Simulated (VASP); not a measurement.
# Zr2BN3 (P-3m1) in VASP: further runs

The runs below take Zr2BN3 through single point, with PBE.

Program: VASP 6.6.1. These are calculated values, not measurements. Logs are shortened: lines on timing, memory, paths and dates and some standing lists are left out, and cuts for length are marked.

## Step 1: The cell of the first run

It takes space group P-3m1 (No. 164, trigonal). The conventional cell has a = 3.027 Å, b = 3.027 Å, c = 7.388 Å, α = 90.00°, β = 90.00°, γ = 120.00°. Within 2.8 Å of Zr (site symmetry 3m) lie 6 N at 2.12 to 2.13 Å. Within 2.9 Å of B (site symmetry -3m) lie 6 N at 2.16 Å. Within 2.8 Å of N (site symmetry 3m) lie 3 Zr at 2.12 Å and 3 B at 2.16 Å. N (site symmetry -3m) has 6 Zr at 2.13 Å within 2.8 Å.

The cell was generated, and may not be a known phase.

## Step 2: Single point, PBE

File INCAR:

```
SYSTEM = Zr2BN3
PREC = Accurate
ENCUT = 520
EDIFF = 1E-6
ISMEAR = 0
SIGMA = 0.1
LREAL = .FALSE.
LASPH = .TRUE.
NELM = 100
ALGO = Normal
ISIF = 2
LWAVE = .FALSE.
LCHARG = .TRUE.
GGA = PE
LELF = .TRUE.
LVHAR = .TRUE.
NBANDS = 30
```

File KPOINTS:

```
Automatic mesh
0
G
  6 6 4
  0 0 0
```

File POSCAR:

```
Zr2BN3
1.0
    3.0266289700      0.0000000000      0.0000000000
   -1.5133144800      2.6211375700      0.0000000000
    0.0000000000      0.0000000000      7.3877682200
Zr B N
2 1 3
Direct
    0.3333333300      0.6666666700      0.6657999800
    0.6666666700      0.3333333300      0.3342000200
    0.0000000000      0.0000000000      0.0000000000
    0.3333333300      0.6666666700      0.1726190000
    0.6666666700      0.3333333300      0.8273810000
    0.0000000000      0.0000000000      0.5000000000
```

Potentials or basis: VASP PAW PBE potentials, release 64 (Zr_sv, B, N).

Started as:

```bash
$ cat potpaw_PBE.64/Zr_sv/POTCAR potpaw_PBE.64/B/POTCAR potpaw_PBE.64/N/POTCAR > POTCAR
$ mpirun -np 1 vasp_std > vasp.out
```

OUTCAR:

```text
SYSTEM = Zr2BN3
   PREC = Accurate
   ENCUT = 520
   EDIFF = 1E-6
   ISMEAR = 0
   LREAL = .FALSE.
   LASPH = .TRUE.
   NELM = 100
   ISIF = 2
   GGA = PE

 ion  position               nearest neighbor table
   1  0.333  0.667  0.666-   5 2.12   5 2.12   5 2.12   6 2.13   6 2.13   6 2.13   2 3.01   2 3.01
                             2 3.01   3 3.02   3 3.02   3 3.02
   2  0.667  0.333  0.334-   4 2.12   4 2.12   4 2.12   6 2.13   6 2.13   6 2.13   1 3.01   1 3.01
                             1 3.01   3 3.02   3 3.02   3 3.02
   3  0.000  0.000  0.000-   1 3.02   2 3.02   1 3.02   2 3.02   2 3.02   1 3.02
   4  0.333  0.667  0.173-   2 2.12   2 2.12   2 2.12
   5  0.667  0.333  0.827-   1 2.12   1 2.12   1 2.12
   6  0.000  0.000  0.500-   1 2.13   2 2.13   1 2.13   2 2.13   2 2.13   1 2.13

  LATTYP: Found a hexagonal cell.
 ALAT       =     3.0266289700
 C/A-ratio  =     2.4409229850

  Lattice vectors:

 A1 = (   3.0266289700,   0.0000000000,   0.0000000000)
 A2 = (  -1.5133144800,   2.6211375700,   0.0000000000)
 A3 = (   0.0000000000,   0.0000000000,   7.3877682200)

Analysis of symmetry for initial positions (statically):
=====================================================================
 Subroutine PRICEL returns:
 Original cell was already a primitive cell.

 Routine SETGRP: Setting up the symmetry group for a
 hexagonal supercell.

 Subroutine GETGRP returns: Found 12 space group operations
 (whereof 12 operations were pure point group operations)
 out of a pool of 24 trial point group operations.

The static configuration has the point symmetry D_3d.

Analysis of symmetry for dynamics (positions and initial velocities):
=====================================================================
 Subroutine PRICEL returns:
 Original cell was already a primitive cell.

 Routine SETGRP: Setting up the symmetry group for a
 hexagonal supercell.

 Subroutine GETGRP returns: Found 12 space group operations
 (whereof 12 operations were pure point group operations)
 out of a pool of 24 trial point group operations.

The dynamic configuration has the point symmetry D_3d.

 Subroutine INISYM returns: Found 12 space group operations
 (whereof 12 operations are pure point group operations),
 and found     1 'primitive' translations

----------------------------------------------------------------------------------------

[... 101 lines left out ...]
   EDIFFG = 0.1E-04   stopping-criterion for IOM
   NSW    =      0    number of steps for IOM
   IBRION =     -1    ionic relax: 0-MD 1-quasi-New 2-CG
   NFREE  =      0    steps in history (QN), initial steepest desc. (CG)
   ISIF   =      2    stress and relaxation
   ISYM   =      2    0-nonsym 1-usesym 2-fastsym
   POTIM  = 0.5000    time-step for ionic-motion
   TEBEG  =    0.0;   TEEND  =   0.0 temperature during run
   PSTRESS=    0.0 pullay stress
   NELECT =      42.0000    total number of electrons
   NUPDOWN=      -1.0000    fix difference up-down
   EMIN   =  10.00;   EMAX   =-10.00  energy-range for DOS
   EFERMI =   0.00;   METHOD = LEGACY
   ISMEAR =     0;   SIGMA  =   0.10  broadening in eV -4-tet -1-fermi 0-gaus
   EFERMI_NEDOS =   21; number of points for ismear=-14 and -15
   IALGO  =     38    algorithm
   IMIX   =      4    mixing-type and parameters
     AMIX     =   0.40;   BMIX     =  1.00
     AMIX_MAG =   1.60;   BMIX_MAG =  1.00
  volume/ion in A,a.u.               =       9.77        65.92
  Fermi-wavevector in a.u.,A,eV,Ry     =   1.464998  2.768446 29.201103  2.146221
  Thomas-Fermi vector in A             =   2.580908
   LORBIT       =      0    0 simple, 1 ext, 2 COOP (PROOUT), +10 PAW based schemes
   GGA     = PE    functional components
   LHFCALC =     F    Hartree Fock is set to
   AEXX    =    0.0000 exact exchange contribution
   IVDW    =     0    specifies the selected vdW correction
   LEPSILON=     F    determine dielectric tensor
   LRPA    =     F    only Hartree local field effects (RPA)
 non-spin polarized calculation
 Gauss-broadening in eV      SIGMA  =   0.10
  energy-cutoff  :      520.00
  volume of cell :       58.61
 maximum number of plane-waves:      1612
 NGX is ok and might be reduce to    24

 number of electron      41.9999999 magnetization

 Free energy of the ion-electron system (eV)
  ---------------------------------------------------
  ext. energy  EPLUGINS =         0.00000000
  ---------------------------------------------------
  free energy    TOTEN  =       -49.76404263 eV

  energy without entropy =      -49.75976436  energy(sigma->0) =      -49.76190350

 E-fermi :  11.5643     XC(G=0): -12.7365

 val. band max:       11.3832373351   @ k =   0.3333   0.3333   0.5000
 cond. band min:      11.5967715829   @ k =   0.1667   0.1667   0.5000
 fundamental gap:      0.2135342478
 Fermi energy:        11.5642667378

 k-point     1 :       0.0000    0.0000    0.0000
  band No.  band energies     occupation
      1     -37.5880      2.00000
      2     -37.4005      2.00000
      3     -16.7559      2.00000
      4     -15.5302      2.00000
      5     -15.0705      2.00000
      6     -15.0705      2.00000
[... 781 lines left out ...]
     29      16.5166      0.00000
     30      16.5166      0.00000

------------------------ aborting loop because EDIFF is reached ----------------------------------------

  FORCE on cell =-STRESS in cart. coord.  units (eV):
  Direction    XX          YY          ZZ          XY          YZ          ZX
  --------------------------------------------------------------------------------------
  -------------------------------------------------------------------------------------
  Total       15.2986062     15.2986062     13.4780139      0.0000000     -0.0000000      0.0000000
  in kB      418.2155601    418.2155582    368.4463173      0.0000008     -0.0000000      0.0000000
  external PRESSURE =     401.6258119 kB  Pullay stress =       0.0000000 kB

 VOLUME and BASIS-vectors are now :
 -----------------------------------------------------------------------------
  energy-cutoff  :      520.00
  volume of cell :       58.61
      direct lattice vectors                 reciprocal lattice vectors
     3.026628970  0.000000000  0.000000000     0.330400591  0.190756870  0.000000000
    -1.513314480  2.621137570  0.000000000     0.000000000  0.381513741  0.000000000
     0.000000000  0.000000000  7.387768220     0.000000000  0.000000000  0.135358876

 POSITION                                       TOTAL-FORCE (eV/Angst)
 -----------------------------------------------------------------------------------
     -0.00000      1.74743      4.91878         0.000000     -0.000000      1.253639
      1.51331      0.87371      2.46899        -0.000000      0.000000     -1.253639
      0.00000      0.00000      0.00000         0.000000      0.000000      0.000000
     -0.00000      1.74743      1.27527        -0.000000      0.000000     -4.117478
      1.51331      0.87371      6.11250        -0.000000      0.000000      4.117478
      0.00000      0.00000      3.69388         0.000000      0.000000      0.000000
 -----------------------------------------------------------------------------------
    total drift:                                0.000000     -0.000000      0.000000

  FREE ENERGIE OF THE ION-ELECTRON SYSTEM (eV)
  ---------------------------------------------------
  free  energy   TOTEN  =       -49.7640426333 eV

  energy  without entropy=      -49.7597643635  energy(sigma->0) =      -49.76190350
```

OSZICAR:

```text
N       E                     dE             d eps       ncg     rms          rms(c)
DAV:   1     0.361628372601E+03    0.36163E+03   -0.23519E+04  1440   0.145E+03
DAV:   2    -0.265264412813E+02   -0.38815E+03   -0.37395E+03  1628   0.406E+02
DAV:   3    -0.563425523652E+02   -0.29816E+02   -0.29561E+02  2394   0.992E+01
DAV:   4    -0.578002966169E+02   -0.14577E+01   -0.14551E+01  1966   0.183E+01
DAV:   5    -0.578354478574E+02   -0.35151E-01   -0.35149E-01  2042   0.263E+00    0.485E+01
DAV:   6    -0.499730313565E+02    0.78624E+01   -0.41361E+01  1778   0.345E+01    0.212E+01
DAV:   7    -0.498742614463E+02    0.98770E-01   -0.48615E+00  1986   0.109E+01    0.116E+01
DAV:   8    -0.497846940107E+02    0.89567E-01   -0.12830E+00  1736   0.548E+00    0.220E+00
DAV:   9    -0.497641689216E+02    0.20525E-01   -0.17288E-01  1826   0.217E+00    0.521E-01
DAV:  10    -0.497640573630E+02    0.11156E-03   -0.14904E-02  1744   0.794E-01    0.298E-01
DAV:  11    -0.497640757311E+02   -0.18368E-04   -0.29606E-03  1952   0.384E-01    0.649E-02
DAV:  12    -0.497640447264E+02    0.31005E-04   -0.20343E-04  1704   0.108E-01    0.307E-02
DAV:  13    -0.497640424317E+02    0.22946E-05   -0.15265E-05  1978   0.269E-02    0.109E-02
DAV:  14    -0.497640426333E+02   -0.20153E-06   -0.16387E-06   844   0.902E-03
   1 F= -.49764043E+02 E0= -.49761903E+02  d E =-.427827E-02
```

It took 18 s on 1 thread of Intel Xeon 6975P-C (Granite Rapids), shared host; peak memory 0.19 GiB.

Results:

```
Free energy            : -49.7640 eV
Pressure               : 40.2 GPa
Largest force          : 4.117 eV/Å
Band gap on the k mesh : zero (bands 21 and 22 overlap by 0.51 eV)
```

Forces on the atoms (eV/Å):
```
Zr   0.000  0.000  1.254
Zr   0.000  0.000 -1.254
B    0.000  0.000  0.000
N    0.000  0.000 -4.117
N    0.000  0.000  4.117
N    0.000  0.000  0.000
```

Levels at points of the mesh, in eV from the Fermi level:
```tsv
k point	band 17	band 18	band 19	band 20	band 21	band 22	band 23	band 24	band 25	band 26
(0.00, 0.00, 0.00)	-4.01	-3.03	-2.60	-2.60	-0.41	0.50	0.50	2.02	2.50	2.64
(0.50, 0.00, 0.00)	-4.07	-3.80	-3.69	-3.61	-2.45	0.81	2.01	3.54	3.74	4.44
(0.00, 0.00, 0.50)	-4.05	-4.05	-2.49	-2.49	0.55	0.55	0.95	1.23	2.36	2.50
(0.50, 0.00, 0.50)	-5.68	-4.67	-3.07	-2.66	-1.66	0.57	1.55	3.20	3.24	4.36
```

Caveat: the k points lie up to 0.40 Å⁻¹ apart, too coarse for converged energies and pressures of a metal; forces of over 1 eV/Å act on the atoms, so gaps and moduli don't describe the material at rest.

## Step 3: Single point, PBE

This run uses another cell than the first one, of 10.13 Å³/atom.

File INCAR:

```
SYSTEM = Zr2BN3
PREC = Accurate
ENCUT = 520
EDIFF = 1E-7
ISMEAR = 0
SIGMA = 0.1
LREAL = .False.
LASPH = .True.
NELM = 80
ALGO = Normal
ISIF = 2
LWAVE = .False.
LCHARG = .True.
GGA = PE
LELF = .True.
LVHAR = .True.
NBANDS = 30
```

File KPOINTS:

```
regular mesh
0
Gamma
  6 6 4
  0 0 0
```

File POSCAR:

```
Zr2BN3
1.0
    3.0534742511     -0.0000000029      0.0000000000
   -1.5267371230      2.6443862727      0.0000000000
    0.0000000000      0.0000000000      7.5286893456
Zr B N
2 1 3
Direct
    0.3333333333      0.6666666667      0.6768056550
    0.6666666667      0.3333333333      0.3231943450
    0.0000000000      0.0000000000      0.0000000000
    0.3333333333      0.6666666667      0.1265784063
    0.6666666667      0.3333333333      0.8734215937
    0.0000000000      0.0000000000      0.5000000000
```

Potentials or basis: VASP PAW PBE potentials, release 64 (Zr_sv, B, N).

Started as:

```bash
$ cat potpaw_PBE.64/Zr_sv/POTCAR potpaw_PBE.64/B/POTCAR potpaw_PBE.64/N/POTCAR > POTCAR
$ mpirun -np 1 vasp_std > vasp.out
```

Wall time 21 s (1 thread of Intel Xeon 6975P-C (Granite Rapids), shared host); peak memory 0.2 GiB.

The run converged. Its results:

```
Free energy            : -51.7649 eV
Pressure               : 0.4 GPa
Largest force          : 0.021 eV/Å
Band gap on the k mesh : zero (bands 21 and 22 overlap by 1.23 eV)
```

Forces in eV/Å, atoms in the order of the input:
```
Zr   0.000  0.000  0.021
Zr   0.000  0.000 -0.021
B    0.000  0.000  0.000
N    0.000  0.000 -0.020
N    0.000  0.000  0.020
N    0.000  0.000  0.000
```

Levels at points of the mesh, in eV from the Fermi level:
```csv
k point,band 18,band 19,band 20,band 21,band 22,band 23,band 24,band 25
"(0.00, 0.00, 0.00)",-2.65,-2.65,-1.61,-0.71,0.56,0.56,1.03,1.98
"(0.50, 0.00, 0.00)",-3.41,-3.25,-2.79,-2.56,0.92,1.69,4.06,4.45
"(0.00, 0.00, 0.50)",-3.31,-2.43,-2.43,0.14,0.73,0.73,1.72,1.73
"(0.50, 0.00, 0.50)",-5.11,-2.51,-2.17,-1.81,0.24,2.08,3.55,3.83
```

Caveat: the k points lie up to 0.40 Å⁻¹ apart, too coarse for converged energies and pressures of a metal.

The gap in the log of VASP goes by the Fermi energy; the results here count the filled bands.